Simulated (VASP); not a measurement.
# TiO2 (I4_1/amd) in VASP: a series of runs, part 2 of 2

VASP 6.6.1. Earlier steps stand in the parts before.

## Step 4: Single point, PBE+U

This run uses another cell than the first one, of 13.09 Å³/atom.

Contents of INCAR:

```
SYSTEM = TiO2
PREC     = Accurate       ! precision mode
ENCUT    = 520            ! plane-wave cutoff, eV
EDIFF    = 1E-7           ! SCF threshold, eV
ISMEAR   = 0              ! smearing method
SIGMA    = 0.05           ! smearing width, eV
LREAL    = .FALSE.        ! projectors in reciprocal space
LASPH    = .TRUE.         ! aspherical terms in the spheres
NELM     = 150            ! most SCF steps
ALGO     = Normal         ! electronic algorithm
ISIF     = 2              ! what is computed and relaxed
LWAVE    = .FALSE.        ! write WAVECAR
LCHARG   = .FALSE.        ! write CHGCAR
LMAXMIX  = 4              ! l up to which the mixer works
LDAU     = .TRUE.         ! DFT+U
LDAUTYPE = 2            
LDAUL    = 2 -1           ! shell
LDAUU    = 4 0            ! U, eV
LDAUJ    = 0 0          
LDAUPRINT= 1            
GGA      = PE             ! functional
NBANDS   = 33             ! bands
```

Contents of KPOINTS:

```
regular mesh
0
G
  8 8 8
  0 0 0
```

Contents of POSCAR:

```
TiO2
1.0
   -2.0041000000      2.0041000000      4.8899050332
    2.0041000000     -2.0041000000      4.8899050332
    2.0041000000      2.0041000000     -4.8899050332
Ti O
2 4
Direct
    0.0000000000      0.0000000000      0.0000000000
    0.7500000000      0.2500000000      0.5000000000
    0.2052277854      0.2052277854      0.0000000000
    0.9552277854      0.4552277854      0.5000000000
    0.5447722146      0.0447722146      0.5000000000
    0.7947722146      0.7947722146      0.0000000000
```

Potentials or basis: VASP PAW PBE potentials, release 64 (Ti_sv, O).

Command:

```
cat potpaw_PBE.64/Ti_sv/POTCAR potpaw_PBE.64/O/POTCAR > POTCAR
mpirun -np 1 vasp_std > vasp.out
```

OUTCAR:

```text
SYSTEM = TiO2
   PREC = Accurate
   ENCUT = 520
   EDIFF = 1E-7
   ISMEAR = 0
   LREAL = .FALSE.
   LASPH = .TRUE.
   NELM = 150
   ISIF = 2
   GGA = PE

 ion  position               nearest neighbor table
   1  0.000  0.000  0.000-   3 2.01   6 2.01   4 2.05   5 2.05   5 2.05   4 2.05
   2  0.750  0.250  0.500-   4 2.01   5 2.01   6 2.05   3 2.05   6 2.05   3 2.05
   3  0.205  0.205  0.000-   1 2.01   2 2.05   2 2.05
   4  0.955  0.455  0.500-   2 2.01   1 2.05   1 2.05
   5  0.545  0.045  0.500-   2 2.01   1 2.05   1 2.05
   6  0.795  0.795  0.000-   1 2.01   2 2.05   2 2.05

[... 1142 lines left out ...]
  -------------------------------------------------------------------------------------
  Total       -6.9563479     -6.9563479     -3.8679557     -0.0000000      0.0000000      0.0000000
  in kB     -141.8706917   -141.8706917    -78.8847185     -0.0000000      0.0000000      0.0000000
  external PRESSURE =    -120.8753673 kB  Pullay stress =       0.0000000 kB

 VOLUME and BASIS-vectors are now :
 -----------------------------------------------------------------------------
  energy-cutoff  :      520.00
  volume of cell :       78.56
      direct lattice vectors                 reciprocal lattice vectors
    -2.004100000  2.004100000  4.889905033     0.000000000  0.249488548  0.102251475
     2.004100000 -2.004100000  4.889905033     0.249488548  0.000000000  0.102251475
     2.004100000  2.004100000 -4.889905033     0.249488548  0.249488548  0.000000000

 POSITION                                       TOTAL-FORCE (eV/Angst)
 -----------------------------------------------------------------------------------
      0.00000      0.00000      0.00000         0.000000      0.000000     -0.000000
      0.00000      2.00410      2.44495         0.000000      0.000000     -0.000000
      0.00000      0.00000      2.00709        -0.000000      0.000000      0.047127
      0.00000      2.00410      4.45204         0.000000     -0.000000      0.047127
      0.00000      2.00410      0.43786         0.000000     -0.000000     -0.047127
      0.00000      0.00000      7.77272        -0.000000      0.000000     -0.047127
 -----------------------------------------------------------------------------------
    total drift:                               -0.000000     -0.000000     -0.000000

  FREE ENERGIE OF THE ION-ELECTRON SYSTEM (eV)
  ---------------------------------------------------
  free  energy   TOTEN  =       -48.2420237200 eV

  energy  without entropy=      -48.2420237200  energy(sigma->0) =      -48.24202372
```

OSZICAR:

```text
N       E                     dE             d eps       ncg     rms          rms(c)
DAV:   1     0.657501624884E+03    0.65750E+03   -0.24021E+04  3894   0.164E+03
DAV:   2     0.322387464959E+02   -0.62526E+03   -0.58438E+03  4344   0.497E+02
DAV:   3    -0.636624753083E+02   -0.95901E+02   -0.94498E+02  5346   0.187E+02
[... 11 lines left out ...]
DAV:  15    -0.482420245947E+02    0.25274E-04   -0.12165E-04  5153   0.106E-01    0.126E-02
DAV:  16    -0.482420256332E+02   -0.10384E-05   -0.31840E-06  5039   0.136E-02    0.122E-02
DAV:  17    -0.482420235960E+02    0.20372E-05   -0.46492E-06  5292   0.177E-02    0.474E-03
DAV:  18    -0.482420237092E+02   -0.11322E-06   -0.71799E-07  4242   0.498E-03    0.174E-03
DAV:  19    -0.482420237200E+02   -0.10764E-07   -0.10320E-07  2609   0.260E-03
   1 F= -.48242024E+02 E0= -.48242024E+02  d E =-.648185E-22
```

stdout:

```text
POSCAR found type information on POSCAR TiO
 POSCAR found :  2 types and       6 ions
 scaLAPACK will be used
 LDA part: xc-table for (Slater+PW92), standard interpolation
 POSCAR, INCAR and KPOINTS ok, starting setup
 FFT: planning ... GRIDC
 FFT: planning ... GRID_SOFT
 FFT: planning ... GRID
 WAVECAR not read
 entering main loop
```

It took 7.3 min on 1 thread of Intel Xeon 8259CL, shared host; peak memory 0.29 GiB.

Results:

```yaml
Free_energy: -48.2420 eV
Pressure: -12.1 GPa
Largest_force: 0.047 eV/Å
Band_gap_on_the_k_mesh: 2.41 eV (least direct gap 2.64 eV)
```

Forces in eV/Å, atoms in the order of the input:
```
Ti   0.000  0.000  0.000
Ti   0.000  0.000  0.000
O    0.000  0.000  0.047
O    0.000  0.000  0.047
O    0.000  0.000 -0.047
O    0.000  0.000 -0.047
```

Eigenvalues of the final occupation matrices:
```csv
site,spin,trace,eigenvalues
site 1 d,1,0.74,0.09 0.09 0.09 0.21 0.25
site 1 d,2,0.74,0.09 0.09 0.09 0.21 0.25
site 2 d,1,0.74,0.09 0.09 0.09 0.21 0.25
site 2 d,2,0.74,0.09 0.09 0.09 0.21 0.25
```

Caveat: the stress differs along the axes, from -14 to -8 GPa. A k mesh can miss the band edges.

## Step 5: The runs side by side

```tsv
cell	gap on the mesh (eV)	pressure (GPa)	largest force (eV/Å)
a = 5.836 Å, angles 141.2, 141.2, 56.1°, 6 atoms	2.43	-11.1	0.50
a = 5.743 Å, angles 139.8, 139.8, 58.1°, 6 atoms	2.40	-12.2	0.27
a = 5.652 Å, angles 138.5, 138.5, 60.2°, 6 atoms	2.41	-12.1	0.05
```

Alike in all rows: task single point; level PBE+U; potentials or basis VASP PAW PBE potentials, release 64 (Ti_sv, O); no spin polarisation; Ti d U = 4.0 eV; k mesh 8 × 8 × 8; cutoff (eV) 520; smearing gaussian 0.05 eV.

Caveats: the stress differs along the axes, from -16 to -9 GPa (at least some runs); the cell stands under tension (at least some runs); the stress differs along the axes, from -14 to -8 GPa (at least some runs).

Total energies depend on the potentials used, so only differences within one code and one set of settings carry meaning.
